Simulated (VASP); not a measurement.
A run of VASP 6.6.1 is set up as follows.

Contents of INCAR:

```
PREC = Accurate ; ENCUT = 820
EDIFF = 1E-6 ; ISMEAR = -1
SIGMA = 0.05 ; LREAL = False
LASPH = True ; NELM = 120
ALGO = Normal ; ISIF = 2
LWAVE = False ; LCHARG = False
GGA = PS ; NBANDS = 26
GGA_COMPAT = False
```

Contents of KPOINTS:

```
regular mesh
0
Gamma
  11 11 8
```

The input POSCAR:

```
CuAu
1.0
    2.8507024026      0.0000000000      0.0000000000
    0.0000000000      2.8507024026      0.0000000000
    0.0000000000      0.0000000000      3.5816088600
Cu Au
1 1
Direct
    0.3950000000      0.3950000000      0.3950000000
    0.1050000000      0.1050000000      0.1050000000
```

Potentials or basis: VASP PAW PBE potentials, release 64 (Cu_sv_GW, Au_sv_GW).

Launch:

```sh
$ cat potpaw_PBE.64/Cu_sv_GW/POTCAR potpaw_PBE.64/Au_sv_GW/POTCAR > POTCAR
$ mpirun -np 1 vasp_std > vasp.out
```

(1) Estimate the band gap on the k mesh.

(2) What does it give for the largest force?

## Answers

(1) zero (bands 19 and 20 overlap by 2.88 eV).

(2) 69.330 eV/Å.

Caveat: the cell differs from its parent crystal (shortest bond scaled by 0.58); atoms lie so close that the PAW spheres overlap strongly, which falsifies energies and pressures; the PAW data sets were made with another functional, which shifts forces and pressure a little; spin-orbit coupling is left out, which moves the levels of the heavy elements.

Run time: the PBEsol single point behind this (2 atoms in its input) took 7.1 min of wall time on one MPI rank of Intel Xeon Platinum 8259CL (Skylake/Cascade Lake). The host was shared, so the time is rough.
